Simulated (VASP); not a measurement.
Wanted: the native input for a VASP 6.6.1 run.

| Item | Value |
| --- | --- |
| Task | single point |
| Functional | PBE |
| Dispersion | D3(BJ) |
| Potentials or basis | VASP PAW PBE potentials, release 64 (C) |
| Cutoff | 520 eV |
| k mesh | 15 × 15 × 1 |
| Occupations | gaussian, width 0.1 eV |
| Spin | no spin polarisation |
| Dipole correction | yes |
| Further INCAR settings | ALGO = Normal; EDIFF = 1e-06; NBANDS = 11; NELMDL = -8 |

The structure of C lies in POSCAR:

```
C
1.0
    2.4657189590      0.0000000000      0.0000000000
   -1.2328594795      2.1353752571      0.0000000000
    0.0000000000      0.0000000000     17.5000000000
C
2
Direct
    0.3333333333      0.6666666667      0.2571428571
    0.6666666667      0.3333333333      0.2571428571
```

One way to write it, as run:

INCAR

```
PREC     = Accurate       # precision mode
ENCUT    = 520            # plane-wave cutoff, eV
EDIFF    = 1E-6           # SCF threshold, eV
ISMEAR   = 0              # smearing method
SIGMA    = 0.1            # smearing width, eV
LREAL    = False          # projectors in reciprocal space
LASPH    = True           # aspherical terms in the spheres
NELM     = 120            # most SCF steps
ALGO     = Normal         # electronic algorithm
ISIF     = 2              # what is computed and relaxed
LWAVE    = False          # write WAVECAR
LCHARG   = False          # write CHGCAR
LDIPOL   = True         
IDIPOL   = 3            
DIPOL    = 0.5 0.5 0.257
GGA      = PE             # functional
IVDW     = 12             # dispersion correction
NBANDS   = 11             # bands
GGA_COMPAT= False        
NELMDL   = -8
```

KPOINTS

```
Automatic mesh
0
Gamma
  15 15 1
```

Potentials or basis: VASP PAW PBE potentials, release 64 (C).

Command:

```bash
$ cat potpaw_PBE.64/C/POTCAR > POTCAR
$ mpirun -np 1 vasp_std > vasp.out
```

It gave:

```yaml
Band_gap_on_the_k_mesh: zero (filled and empty bands touch)
Dispersion_energy_per_atom: -0.089 eV
```

Run time: 40 s on 1 thread of Intel Xeon 8481C (shared host), peak memory 0.2 GiB.
